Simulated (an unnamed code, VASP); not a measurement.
**One calculation of MgO, two programs**

POSCAR

```
MgO
1.0
    2.1232229630      2.1232229630      0.0000000000
   -2.1232229630      2.1232229630      0.0000000000
    0.0000000000      0.0000000000      4.1795251444
Mg O
2 2
Direct
    0.0000000000      0.0000000000      0.0000000000
    0.5000000000      0.5000000000      0.5000000000
    0.5000000000      0.5000000000      0.0000000000
    0.0000000000      0.0000000000      0.5000000000
```

The input INCAR.step1:

```
SYSTEM = MgO
ALGO = Normal ; EDIFF = 1E-5
ENCUT = 920 ; GGA = PE
GGA_COMPAT = .FALSE. ; ISMEAR = 0
LASPH = .TRUE. ; LCHARG = .FALSE.
LREAL = .FALSE. ; LWAVE = .TRUE.
NBANDS = 24 ; NELM = 120
PREC = Accurate ; SIGMA = 0.02
```

INCAR.step2

```
SYSTEM = MgO
ALGO = Normal ; EDIFF = 1E-6
ENCUT = 920 ; GGA_COMPAT = .FALSE.
ISIF = 2 ; ISMEAR = 0
ISTART = 1 ; LASPH = .TRUE.
LCHARG = .FALSE. ; LMIXTAU = .TRUE.
LREAL = .FALSE. ; LWAVE = .FALSE.
METAGGA = R2SCAN ; NBANDS = 24
NELM = 120 ; PREC = Accurate
SIGMA = 0.02
```

File KPOINTS:

```
k-points
0
G
  8 8 6
  0 0 0
```

Input for the unnamed code:

```yaml
crystal:
  lattice:
    - [2.123222963, 2.123222963, 0.0]
    - [-2.123222963, 2.123222963, 0.0]
    - [0.0, 0.0, 4.1795251444]
  atoms:
    - { symbol: Mg, position: [0.0, 0.0, 0.0] }
    - { symbol: Mg, position: [0.5, 0.5, 0.5] }
    - { symbol: O, position: [0.5, 0.5, 0.0] }
    - { symbol: O, position: [0.0, 0.0, 0.5] }
basis:
  ecutwfc: 500
kpoints:
  mp_grid: { grid: [8, 8, 6] }
  band_path: { path: [VBM, CBM], npoints: 2 }
hamiltonian:
  xc: r2scan
scf:
  occupations: { method: gaussian, width: 0.02 }
output:
  forces: true
  stress: true
  eigenvalues: true
checkpoint:
  read: start.run
  write: ck
  compress: false
  write_wavefunctions: false
  write_every: 100000
```

Alike in both runs: task single point; functional r2SCAN; k mesh 8 × 8 × 6; occupations gaussian, width 0.02 eV; no spin polarisation.

```csv
,VASP,unnamed code
version,VASP 6.6.1,unnamed code
potentials or method,"VASP PAW PBE potentials, release 64 (Mg_sv, O)","scalar-relativistic, plane waves, PAW"
plane-wave cutoff (eV),920,500
valence electrons in the cell,32,32
```

```tsv
	VASP	unnamed code	unnamed code less VASP
gap on the k mesh at the Fermi level (eV)	5.55	5.53	-0.016
least direct gap on the mesh (eV)	5.55	5.53	-0.016
pressure (GPa)	-1.5	-2.2	-0.68
traceless stress, the component that is largest in VASP (GPa)	2.22	2.17	-0.045
```

VASP's potentials were made for PBE, not for r2SCAN. With one functional, cell and mesh, what is left measures potentials, basis and numerics.

Run times:

|  | unnamed code | VASP |
| --- | --- | --- |
| wall time | 9.1 s | not given |
| run on | 1 thread | 1 core |
| processor | Arm Neoverse V1 | Intel Xeon Platinum 8375C (Ice Lake) |
| launch command | `dft run input.yaml --threads 1 --pin off --max-ram 2560MiB --backend cpu --events-out ev --progress --plain --runs-dir out` | `mpirun -np 1 vasp_std > vasp.out` |

Each time is that of a single run on a shared host, so it is rough. A time includes anything else that the run computed. The unnamed code was a development build. These times show the scale of the cost.
